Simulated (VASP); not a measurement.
# Cs2Li in VASP: relaxation of the atoms with PBEsol

Aim: the relaxation of the atoms of Cs2Li with PBEsol.

All numbers are computed with VASP 6.6.1; they aren't measurements. Logs are shortened: lines on timing, memory, paths and dates and some standing lists are left out, and cuts for length are marked.

**1. The cell of the first run**

The cell holds a slab with vacuum, 3 atoms: a = 4.231 Å, b = 4.231 Å, c = 17.992 Å, α = 90.00°, β = 90.00°, γ = 90.00°.

**2. Relaxation of the atoms, PBEsol**

Contents of INCAR:

```
SYSTEM = Cs2Li
PREC = Accurate ; ENCUT = 650
EDIFF = 1E-7 ; ISMEAR = -1
SIGMA = 0.1 ; LREAL = .False.
LASPH = .True. ; NELM = 120
ALGO = Normal ; ISIF = 2
LWAVE = .False. ; LCHARG = .False.
LDIPOL = .True. ; IDIPOL = 3
DIPOL = 0.5 0.5 0.504 ; GGA = PS
IBRION = 2 ; NSW = 45
EDIFFG = -0.05 ; GGA_COMPAT = .False.
NELMIN = 4 ; NELMDL = -8
```

Contents of KPOINTS:

```
regular mesh
0
Gamma
  4 4 1
  0 0 0
```

Contents of POSCAR:

```
Cs2Li
1.0
    4.2313269786      0.0000000000      0.0000000000
    0.0000000000      4.2313269786      0.0000000000
    0.0000000000      0.0000000000     17.9920000000
Cs Li
2 1
Selective dynamics
Direct
    0.0000000000      0.0000000000      0.3445975989  F F F
    0.5000000000      0.5000000000      0.5108937305  F F F
    1.0000000000      0.5000000000      0.6554024011  T T T
```

Potentials or basis: VASP PAW PBE potentials, release 64 (Cs_sv, Li_sv).

Run with:

```
> cat potpaw_PBE.64/Cs_sv/POTCAR potpaw_PBE.64/Li_sv/POTCAR > POTCAR
> mpirun -np 1 vasp_std > vasp.out
```

OUTCAR:

```text
SYSTEM = Cs2Li
   PREC = Accurate
   ENCUT = 650
   EDIFF = 1E-7
   ISMEAR = -1
   LREAL = .False.
   LASPH = .True.
   NELM = 120
   ISIF = 2
   GGA = PS
   IBRION = 2
   NSW = 45
   EDIFFG = -0.05
   NELMIN = 4
   NELMDL = -8

 ion  position               nearest neighbor table
   1  0.000  0.000  0.345-
   2  0.500  0.500  0.511-
   3  0.000  0.500  0.655-

  LATTYP: Found a simple tetragonal cell.
 ALAT       =     4.2313269786
 C/A-ratio  =     4.2520939864

  Lattice vectors:

 A1 = (   4.2313269786,   0.0000000000,   0.0000000000)
 A2 = (   0.0000000000,   4.2313269786,   0.0000000000)
 A3 = (   0.0000000000,   0.0000000000,  17.9920000000)

Analysis of symmetry for initial positions (statically):
=====================================================================
 Subroutine PRICEL returns:
 Original cell was already a primitive cell.

 Routine SETGRP: Setting up the symmetry group for a
 simple tetragonal supercell.

 Subroutine GETGRP returns: Found  4 space group operations
 (whereof  4 operations were pure point group operations)
 out of a pool of 16 trial point group operations.

The static configuration has the point symmetry C_2v.

Analysis of symmetry for dynamics (positions and initial velocities):
=====================================================================
 Subroutine PRICEL returns:
 Original cell was already a primitive cell.

 Routine SETGRP: Setting up the symmetry group for a
 simple tetragonal supercell.

 Subroutine GETGRP returns: Found  4 space group operations
 (whereof  4 operations were pure point group operations)
 out of a pool of 16 trial point group operations.

The dynamic configuration has the point symmetry C_2v.

Analysis of constrained symmetry for selective dynamics:
=====================================================================
 Subroutine PRICEL returns:
 Original cell was already a primitive cell.

 Routine SETGRP: Setting up the symmetry group for a
 simple tetragonal supercell.

 Subroutine GETGRP returns: Found  4 space group operations
 (whereof  4 operations were pure point group operations)
 out of a pool of 16 trial point group operations.

The constrained configuration has the point symmetry C_2v.

 Subroutine INISYM returns: Found  4 space group operations
 (whereof  4 operations are pure point group operations),
 and found     1 'primitive' translations

----------------------------------------------------------------------------------------

                                     Primitive cell

  volume of cell :     322.1311

  direct lattice vectors                    reciprocal lattice vectors
     4.231326979  0.000000000  0.000000000     0.236332480  0.000000000  0.000000000
     0.000000000  4.231326979  0.000000000     0.000000000  0.236332480  0.000000000
     0.000000000  0.000000000 17.992000000     0.000000000  0.000000000  0.055580258

  length of vectors
     4.231326979  4.231326979 17.992000000     0.236332480  0.236332480  0.055580258

  position of ions in fractional coordinates (direct lattice)
     0.000000000  0.000000000  0.344597599
     0.500000000  0.500000000  0.510893731
     0.000000000  0.500000000  0.655402401

  ion indices of the primitive-cell ions
   primitive index   ion index
                 1           1
                 2           2
                 3           3

----------------------------------------------------------------------------------------

 KPOINTS: regular mesh

Automatic generation of k-mesh.
 Grid dimensions read from file:
 generate k-points for:    4    4    1

 Generating k-lattice:

  Cartesian coordinates                     Fractional coordinates (reciprocal lattice)
     0.059083120  0.000000000  0.000000000     0.250000000  0.000000000  0.000000000
     0.000000000  0.059083120  0.000000000     0.000000000  0.250000000  0.000000000
     0.000000000  0.000000000  0.055580258     0.000000000  0.000000000  1.000000000

[... 23 lines left out ...]
   number of dos      NEDOS =    301   number of ions     NIONS =      3
   total plane-waves  NPLWV = 194400
   dimension x,y,z NGX =    36 NGY =   36 NGZ =  150
   dimension x,y,z NGXF=    72 NGYF=   72 NGZF=  300
   ions per type =               2   1
   NGX,Y,Z   is equivalent  to a cutoff of  14.14, 14.14, 13.86 a.u.
   NGXF,Y,Z  is equivalent  to a cutoff of  28.29, 28.29, 27.72 a.u.
 SYSTEM =  Cs2Li
   PREC   = accura    normal or accurate (medium, high low for compatibility)
   ISTART =      0    job   : 0-new  1-cont  2-samecut
   ICHARG =      2    charge: 1-file 2-atom 10-const
   ISPIN  =      1    spin polarized calculation?
   LNONCOLLINEAR =      F non collinear calculations
   LSORBIT =      F    spin-orbit coupling
   LASPH  =      T    aspherical Exc in radial PAW
   ENCUT  =  650.0 eV  47.77 Ry    6.91 a.u.   8.80  8.80 37.40*2*pi/ulx,y,z
   NELM   =    120;   NELMIN=  4; NELMDL= -8     # of ELM steps
   EDIFF  = 0.1E-06   stopping-criterion for ELM
   LREAL  =      F    real-space projection
   EDIFFG = -.5E-01   stopping-criterion for IOM
   NSW    =     45    number of steps for IOM
   IBRION =      2    ionic relax: 0-MD 1-quasi-New 2-CG
   NFREE  =      1    steps in history (QN), initial steepest desc. (CG)
   ISIF   =      2    stress and relaxation
   ISYM   =      2    0-nonsym 1-usesym 2-fastsym
   POTIM  = 0.5000    time-step for ionic-motion
   TEBEG  =    0.0;   TEEND  =   0.0 temperature during run
   PSTRESS=    0.0 pullay stress
   NELECT =      21.0000    total number of electrons
   NUPDOWN=      -1.0000    fix difference up-down
   EMIN   =  10.00;   EMAX   =-10.00  energy-range for DOS
   EFERMI =   0.00;   METHOD = LEGACY
   ISMEAR =    -1;   SIGMA  =   0.10  broadening in eV -4-tet -1-fermi 0-gaus
   EFERMI_NEDOS =   21; number of points for ismear=-14 and -15
   IALGO  =     38    algorithm
   IMIX   =      4    mixing-type and parameters
     AMIX     =   0.40;   BMIX     =  1.00
     AMIX_MAG =   1.60;   BMIX_MAG =  1.00
  volume/ion in A,a.u.               =     107.38       724.62
  Fermi-wavevector in a.u.,A,eV,Ry     =   0.658876  1.245095  5.906529  0.434118
  Thomas-Fermi vector in A             =   1.730835
   LORBIT       =      0    0 simple, 1 ext, 2 COOP (PROOUT), +10 PAW based schemes
   GGA     = PS    functional components
   LHFCALC =     F    Hartree Fock is set to
   AEXX    =    0.0000 exact exchange contribution
   IVDW    =     0    specifies the selected vdW correction
   LEPSILON=     F    determine dielectric tensor
   LRPA    =     F    only Hartree local field effects (RPA)
 conjugate gradient relaxation of ions
 non-spin polarized calculation
  energy-cutoff  :      650.00
  volume of cell :      322.13
 maximum number of plane-waves:     12192
   NGX = 17   NGY = 17   NGZ = 75

--------------------------------------- Ionic step        1  -------------------------------------------

 number of electron      21.0000003 magnetization

 Free energy of the ion-electron system (eV)
  ---------------------------------------------------
  ext. energy  EPLUGINS =         0.00000000
  ---------------------------------------------------
  free energy    TOTEN  =        -2.17615676 eV

  energy without entropy =       -2.05168917  energy(sigma->0) =       -2.11392297

------------------------ aborting loop because EDIFF is reached ----------------------------------------

  FORCE on cell =-STRESS in cart. coord.  units (eV):
  Direction    XX          YY          ZZ          XY          YZ          ZX
  --------------------------------------------------------------------------------------
  -------------------------------------------------------------------------------------
  Total        1.8236064      0.1133944      2.3964575      0.0000000      0.0000000      0.0000000
  in kB        9.0700373      0.5639875     11.9192162      0.0000000      0.0000000      0.0000000
  external PRESSURE =       7.1844137 kB  Pullay stress =       0.0000000 kB
[... 166 lines left out ...]
  FREE ENERGIE OF THE ION-ELECTRON SYSTEM (eV)
  ---------------------------------------------------
  free  energy   TOTEN  =        -2.2996051191 eV

  energy  without entropy=       -2.1687350036  energy(sigma->0) =       -2.23417006

 dipolmoment           0.000000      0.000000     -0.073965 electrons x Angstroem

--------------------------------------- Ionic step        6  -------------------------------------------

 number of electron      21.0000000 magnetization

------------------------ aborting loop because EDIFF is reached ----------------------------------------
[... 32 lines left out ...]
--------------------------------------- Ionic step        7  -------------------------------------------

 number of electron      20.9999993 magnetization

 dipolmoment           0.000000      0.000000      0.061565 electrons x Angstroem

 Free energy of the ion-electron system (eV)
  ---------------------------------------------------
  ext. energy  EPLUGINS =         0.00000000
  ---------------------------------------------------
  free energy    TOTEN  =        -2.31584547 eV

  energy without entropy =       -2.18319849  energy(sigma->0) =       -2.24952198

 E-fermi :  -0.2925     XC(G=0):  -4.3170

 val. band max:       -0.3978902751   @ k =   0.0000   0.5000   0.0000
 cond. band min:      -0.2909611499   @ k =   0.2500   0.2500   0.0000
 fundamental gap:      0.1069291252
 Fermi energy:        -0.2924641397

 k-point     1 :       0.0000    0.0000    0.0000
  band No.  band energies     occupation
      1     -48.2529      2.00000
      2     -24.2973      2.00000
      3     -24.0331      2.00000
      4     -11.3953      2.00000
      5     -10.8153      2.00000
      6     -10.8147      2.00000
      7     -10.7104      2.00000
      8     -10.5073      2.00000
      9     -10.4967      2.00000
     10      -2.2463      2.00000
     11      -1.4564      1.99998
     12      -0.7508      1.97976
     13       0.2566      0.00822
     14       0.3790      0.00242
[... 124 lines left out ...]
      3     -23.9381      2.00000
      4     -11.4850      2.00000
      5     -11.4811      2.00000
      6     -11.0439      2.00000
      7     -11.0405      2.00000
      8     -11.0276      2.00000
      9     -10.7309      2.00000
     10      -0.5421      1.84776
     11      -0.4781      1.72969
     12       0.3873      0.00223
     13       0.5406      0.00048
     14       1.3172      0.00000

------------------------ aborting loop because EDIFF is reached ----------------------------------------

 vacuum level on the upper side and lower side of the slab       (xc-potential included)        -0.223        -0.871

  FORCE on cell =-STRESS in cart. coord.  units (eV):
  Direction    XX          YY          ZZ          XY          YZ          ZX
  --------------------------------------------------------------------------------------
  -------------------------------------------------------------------------------------
  Total        1.1049114      0.6170526      1.5157491      0.0000000      0.0000000      0.0000000
  in kB        5.4954775      3.0690233      7.5388529      0.0000000      0.0000000      0.0000000
  external PRESSURE =       5.3677846 kB  Pullay stress =       0.0000000 kB
[... 18 lines left out ...]
  FREE ENERGIE OF THE ION-ELECTRON SYSTEM (eV)
  ---------------------------------------------------
  free  energy   TOTEN  =        -2.3158454688 eV

  energy  without entropy=       -2.1831984904  energy(sigma->0) =       -2.24952198

 reached required accuracy - stopping structural energy minimisation

 vacuum level on the upper side and lower side of the slab         2.025         1.358
```

It took 6.6 min on 1 thread of Intel Xeon 8481C, shared host; peak memory 0.51 GiB.

Results:

| Quantity | Value |
| --- | --- |
| Free energy | -2.3158 eV |
| Energy gained by relaxing | 46.6 meV/atom |
| Ionic steps | 7 |
| Band gap on the k mesh | zero (an odd number of electrons rules out a gap without spin polarisation) |

The path:
| step | energy change (eV) | largest force on free atoms (eV/Å) | pressure (GPa) |
| --- | --- | --- | --- |
| 1 | 0.0000 | 0.4347 | 0.72 |
| 2 | -0.0089 | 0.4178 | 0.71 |
| 3 | -0.0337 | 0.3690 | 0.69 |
| 4 | -0.0741 | 0.2766 | 0.65 |
| 5 | -0.1234 | 0.1237 | 0.59 |
| 6 | -0.1336 | 0.0581 | 0.52 |
| 7 | -0.1397 | 0.0158 | 0.54 |

Final structure:
```cif
data_structure
_symmetry_space_group_name_H-M 'P 1'
_symmetry_Int_Tables_number 1
_cell_length_a 4.2313
_cell_length_b 4.2313
_cell_length_c 17.9920
_cell_angle_alpha 90.000
_cell_angle_beta 90.000
_cell_angle_gamma 90.000
_cell_volume 322.13
loop_
_atom_site_label
_atom_site_type_symbol
_atom_site_fract_x
_atom_site_fract_y
_atom_site_fract_z
_atom_site_occupancy
Cs1 Cs 0.00000 0.00000 0.34460 1
Cs2 Cs 0.50000 0.50000 0.51089 1
Li1 Li 0.00000 0.50000 0.70008 1
```

Levels at points of the mesh, in eV from the Fermi level:
```csv
k point,band 7,band 8,band 9,band 10,band 11,band 12,band 13,band 14
"(0.00, 0.00, 0.00)",-10.42,-10.21,-10.20,-1.95,-1.16,-0.46,0.55,0.67
"(0.50, 0.00, 0.00)",-10.41,-10.40,-10.20,-0.21,-0.11,0.41,0.58,1.35
"(0.00, 0.50, 0.00)",-10.42,-10.40,-10.19,-0.21,-0.11,0.37,0.71,1.34
"(0.50, 0.50, 0.00)",-10.75,-10.74,-10.44,-0.25,-0.19,0.68,0.83,1.61
```

Caveat: the k points lie up to 0.37 Å⁻¹ apart, too coarse for converged energies and pressures of a metal; the PAW data sets were made with another functional, which shifts forces and pressure a little; spin-orbit coupling is left out, which moves the levels of the heavy elements.

The gap in the log of VASP goes by the Fermi energy; the results here count the filled bands.